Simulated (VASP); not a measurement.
A run of VASP 6.6.1 is set up as follows.

File INCAR:

```
ALGO = Normal
EDIFF = 1E-6
ENCUT = 500
GGA = PS
GGA_COMPAT = False
ISIF = 2
ISMEAR = 0
IVDW = 12
LASPH = True
LCHARG = False
LREAL = False
LWAVE = False
NBANDS = 14
NELM = 120
PREC = Accurate
SIGMA = 0.02
```

The input KPOINTS:

```
k-points
0
Gamma
  12 12 12
```

File POSCAR:

```
NaCl
1.0
    0.0000000000      2.6034223311      2.6034223311
    2.6034223311      0.0000000000      2.6034223311
    2.6034223311      2.6034223311      0.0000000000
Na Cl
1 1
Direct
    0.0000000000      0.0000000000      0.0000000000
    0.5000000000      0.5000000000      0.5000000000
```

Potentials or basis: VASP PAW PBE potentials, release 64 (Na_pv, Cl).

The run is started by

```sh
$ cat potpaw_PBE.64/Na_pv/POTCAR potpaw_PBE.64/Cl/POTCAR > POTCAR
$ mpirun -np 1 vasp_std > vasp.out
```

Problem. Estimate the dispersion energy per atom.

Solution. -0.245 eV.

Problem. Estimate the pressure.

Solution. 7.3 GPa.

Problem. Predict the band gap on the k mesh.

Solution. 5.99 eV.

Caveat: the cell stands under pressure; the PAW data sets were made with another functional, which shifts forces and pressure a little. A k mesh can miss the band edges.

Cost: the PBEsol+D3(BJ) single point behind this (2 atoms in its input) took 22 s (wall time) on one MPI rank of Intel Xeon (Emerald Rapids). The host was shared with other jobs.
